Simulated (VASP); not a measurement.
# Al (P6_3/mmc) in VASP: elastic constants with PBEsol

Aim: the elastic constants of Al with PBEsol.

Everything below comes from runs of VASP 6.6.1. Logs are shortened: lines on timing, memory, paths and dates and some standing lists are left out, and cuts for length are marked.

### Step 1. The cell of the first run

Symmetry: P6_3/mmc, No. 194, hexagonal system. The conventional cell has a = 2.789 Å, b = 2.789 Å, c = 4.584 Å, α = 90.00°, β = 90.00°, γ = 120.00°. Within 3.7 Å of Al (site symmetry -6m2) lie 12 Al at 2.79 to 2.80 Å.

This isn't the form of Al at room conditions, which is fcc.

### Step 2. Elastic constants, PBEsol

Input file INCAR:

```
SYSTEM = Al
ALGO = Fast
EDIFF = 1E-8
ENCUT = 600
GGA = PS
IBRION = 6
ISIF = 3
ISMEAR = -1
LASPH = .TRUE.
LCHARG = .FALSE.
LREAL = .FALSE.
LWAVE = .FALSE.
NELM = 80
NFREE = 2
NSW = 1
POTIM = 0.015
PREC = Accurate
SIGMA = 0.15
```

Input file KPOINTS:

```
k-points
0
G
  18 18 10
  0 0 0
```

Input file POSCAR:

```
Al
1.0
    2.7889106666      0.0000000000      0.0000000000
   -1.3944553333      2.4152674862      0.0000000000
    0.0000000000      0.0000000000      4.5836370840
Al
2
Direct
    0.6666666667      0.3333333333      0.7500000000
    0.3333333333      0.6666666667      0.2500000000
```

Potentials or basis: VASP PAW PBE potentials, release 64 (Al).

Command:

```console
> cat potpaw_PBE.64/Al/POTCAR > POTCAR
> mpirun -np 1 vasp_std > vasp.out
```

OUTCAR:

```text
SYSTEM = Al
   EDIFF = 1E-8
   ENCUT = 600
   GGA = PS
   IBRION = 6
   ISIF = 3
   ISMEAR = -1
   LASPH = .TRUE.
   LREAL = .FALSE.
   NELM = 80
   NFREE = 2
   NSW = 1
   POTIM = 0.015
   PREC = Accurate

 ion  position               nearest neighbor table
   1  0.667  0.333  0.750-   2 2.80   2 2.80   2 2.80   2 2.80   2 2.80   2 2.80
   2  0.333  0.667  0.250-   1 2.80   1 2.80   1 2.80   1 2.80   1 2.80   1 2.80

  LATTYP: Found a hexagonal cell.
 ALAT       =     2.7889106666
 C/A-ratio  =     1.6435223756

  Lattice vectors:

 A1 = (   2.7889106666,   0.0000000000,   0.0000000000)
 A2 = (  -1.3944553333,   2.4152674862,   0.0000000000)
 A3 = (   0.0000000000,   0.0000000000,   4.5836370840)

Analysis of symmetry for initial positions (statically):
=====================================================================
 Subroutine PRICEL returns:
 Original cell was already a primitive cell.

 Routine SETGRP: Setting up the symmetry group for a
 hexagonal supercell.

 Subroutine GETGRP returns: Found 24 space group operations
 (whereof 12 operations were pure point group operations)
 out of a pool of 24 trial point group operations.

The static configuration has the point symmetry D_3d.
 The point group associated with its full space group is D_6h.

Analysis of symmetry for dynamics (positions and initial velocities):
=====================================================================
 Subroutine PRICEL returns:
 Original cell was already a primitive cell.

 Routine SETGRP: Setting up the symmetry group for a
 hexagonal supercell.

 Subroutine GETGRP returns: Found 24 space group operations
 (whereof 12 operations were pure point group operations)
 out of a pool of 24 trial point group operations.

The dynamic configuration has the point symmetry D_3d.
[... 584 lines left out ...]
      4       9.1235      0.08754
      5      11.0076      0.00000
      6      11.3071      0.00000
      7      12.8269      0.00000

 [... further k-points ...]
[... 5 lines left out ...]
  --------------------------------------------------------------------------------------
  -------------------------------------------------------------------------------------
  Total        0.9815231      0.9815231      0.9823133      0.0000000      0.0000000      0.0000000
  in kB       50.9332081     50.9332081     50.9742167      0.0000000      0.0000000      0.0000000
  external PRESSURE =      50.9468776 kB  Pullay stress =       0.0000000 kB
[... 17 lines left out ...]
  FREE ENERGIE OF THE ION-ELECTRON SYSTEM (eV)
  ---------------------------------------------------
  free  energy   TOTEN  =        -8.1197970520 eV

  energy  without entropy=       -8.0581012447  energy(sigma->0) =       -8.08894915

 INTERNAL STRAIN TENSORS FROM STRAINED CELLS
 ============================================

 INTERNAL STRAIN TENSOR FOR ION    1 for displacements in x,y,z  (eV/Angst):
          X           Y           Z          XY          YZ          ZX
  --------------------------------------------------------------------------------
  x     0.00000    -0.00000     0.00000     0.46025     0.00000    -0.00000
  y     0.45522    -0.45041    -0.00000    -0.00003    -0.00001     0.00001
  z     0.00000     0.00000     0.00000     0.00000     0.00216    -0.00000

 INTERNAL STRAIN TENSORS FROM DISPLACED ATOMS
 ============================================

 INTERNAL STRAIN TENSOR FOR ION    1 for displacements in x,y,z  (eV/Angst):
          X           Y           Z          XY          YZ          ZX
  --------------------------------------------------------------------------------
  x     0.00000     0.00000     0.00000     0.44576     0.00000     0.00000
  y     0.44576    -0.44576     0.00000    -0.00000     0.00000     0.00000
  z    -0.00000     0.00000     0.00000    -0.00000    -0.00000     0.00000

 INTERNAL STRAIN TENSOR FOR ION    2 for displacements in x,y,z  (eV/Angst):
          X           Y           Z          XY          YZ          ZX
  --------------------------------------------------------------------------------
  x     0.00000     0.00000     0.00000    -0.44576     0.00000     0.00000
  y    -0.44576     0.44576     0.00000     0.00000     0.00000     0.00000
  z     0.00000    -0.00000    -0.00000     0.00000     0.00000    -0.00000

 Eigenvectors and eigenvalues of the dynamical matrix
 ----------------------------------------------------

   1 f  =   10.479534 THz    65.844853 2PiTHz  349.559621 cm-1    43.339850 meV
             X         Y         Z           dx          dy          dz
      1.394455  0.805089  3.437728    -0.000000   -0.000000    0.707107
     -0.000000  1.610178  1.145909     0.000000    0.000000   -0.707107
[... 11 lines left out ...]
   4 f  =    0.000000 THz     0.000000 2PiTHz    0.000002 cm-1     0.000000 meV
             X         Y         Z           dx          dy          dz
      1.394455  0.805089  3.437728     0.096581   -0.500687   -0.489882
     -0.000000  1.610178  1.145909     0.096581   -0.500687   -0.489882

   5 f/i=    0.000000 THz     0.000000 2PiTHz    0.000001 cm-1     0.000000 meV
             X         Y         Z           dx          dy          dz
      1.394455  0.805089  3.437728     0.699005    0.036814    0.100184
     -0.000000  1.610178  1.145909     0.699005    0.036814    0.100184

   6 f/i=    0.000000 THz     0.000001 2PiTHz    0.000003 cm-1     0.000000 meV
             X         Y         Z           dx          dy          dz
      1.394455  0.805089  3.437728     0.045434    0.497953   -0.499979
     -0.000000  1.610178  1.145909     0.045434    0.497953   -0.499979

--------------------------------------------------------------------------------------------------------

 ELASTIC MODULI CONTR FROM IONIC RELAXATION (kBar)
 Direction    XX          YY          ZZ          XY          YZ          ZX
 --------------------------------------------------------------------------------
 XX          -7.8256      7.8256      0.0000      0.0000     -0.0000      0.0000
 YY           7.8256     -7.8256     -0.0000     -0.0000      0.0000     -0.0000
 ZZ           0.0000     -0.0000     -0.0000      0.0000      0.0000     -0.0000
 XY           0.0000     -0.0000      0.0000     -7.8256     -0.0000      0.0000
 YZ          -0.0000      0.0000      0.0000     -0.0000     -0.0000      0.0000
 ZX           0.0000     -0.0000     -0.0000      0.0000      0.0000     -0.0000
 --------------------------------------------------------------------------------

 TOTAL ELASTIC MODULI (kBar)
 Direction    XX          YY          ZZ          XY          YZ          ZX
 --------------------------------------------------------------------------------
 XX        1416.7241    747.7340    711.3492      0.0000      0.0000      0.0000
 YY         747.7340   1416.7241    711.3492     -0.0000      0.0000     -0.0000
 ZZ         711.3492    711.3492   1401.7994      0.0000     -0.0000     -0.0000
 XY           0.0000      0.0000     -0.0000    334.4951      0.0000      0.0000
 YZ          -0.0000      0.0000     -0.0000     -0.0000    127.4189      0.0000
 ZX           0.0000     -0.0000     -0.0000     -0.0000      0.0000    127.4189
 --------------------------------------------------------------------------------
```

stdout:

```text
POSCAR found type information on POSCAR Al
 POSCAR found :  1 types and       2 ions
 scaLAPACK will be used
 -----------------------------------------------------------------------------
|                                                                             |
|                                                                             |
|     You enforced a specific xc type in the INCAR file but a different       |
|     I HOPE YOU KNOW WHAT YOU ARE DOING!                                     |
[... 32 lines left out ...]
 Finite differences progress:
 bond charge predicted
 Finite differences progress:
 bond charge predicted
 Finite differences progress:
 bond charge predicted
 Finite differences progress:
 bond charge predicted
 Finite differences progress:
 bond charge predicted
 Finite differences progress:
 bond charge predicted
 Finite differences progress:
```

Run time: 21 min. Hardware: 1 thread of Intel Xeon Platinum 8488C (Sapphire Rapids), shared host; peak memory 0.56 GiB.

What came out:

```yaml
Voigt_bulk_modulus: 100 GPa
Highest_phonon_frequency_at_Γ: 350 cm⁻¹
```

Phonon frequencies in cm⁻¹ (negative: imaginary):
```tsv
q point	frequencies
(0.000, 0.000, 0.000)	0 0 0 163 163 350
```

Elastic tensor in Voigt notation (GPa, in the Cartesian axes of the cell as first typed):
```
147  80  76   0   0   0
 80 147  76   0   0   0
 76  76 145   0   0   0
  0   0   0  13   0   0
  0   0   0   0  13   0
  0   0   0   0   0  33
```

Clamped-ion elastic tensor (GPa):
```
148  79  76   0   0   0
 79 148  76   0   0   0
 76  76 145   0   0   0
  0   0   0  13   0   0
  0   0   0   0  13   0
  0   0   0   0   0  34
```

Note on the elastic constants: the cell is under a pressure of 5.1 GPa, the mean of the first three numbers on the first "in kB" line of OUTCAR. That line isn't among those quoted here. By convention, VASP's IBRION = 6 tables give the curvature of the energy in logarithmic strain, while the moduli and stability follow from the slopes of stress against strain. In a stressed cell the two differ by the pressure in the nine constants of the upper-left block (C11, C12, …, C33). So 5.1 GPa was added to those nine, and the others, such as C44, are unchanged. That makes C11 147 GPa in place of 142, and the Voigt bulk modulus 100 GPa in place of 95. The table in the OUTCAR excerpt is as VASP printed it.

Caveat: the cell is under stress, which shifts elastic constants; the PAW data sets were made with another functional, which shifts forces and pressure a little.
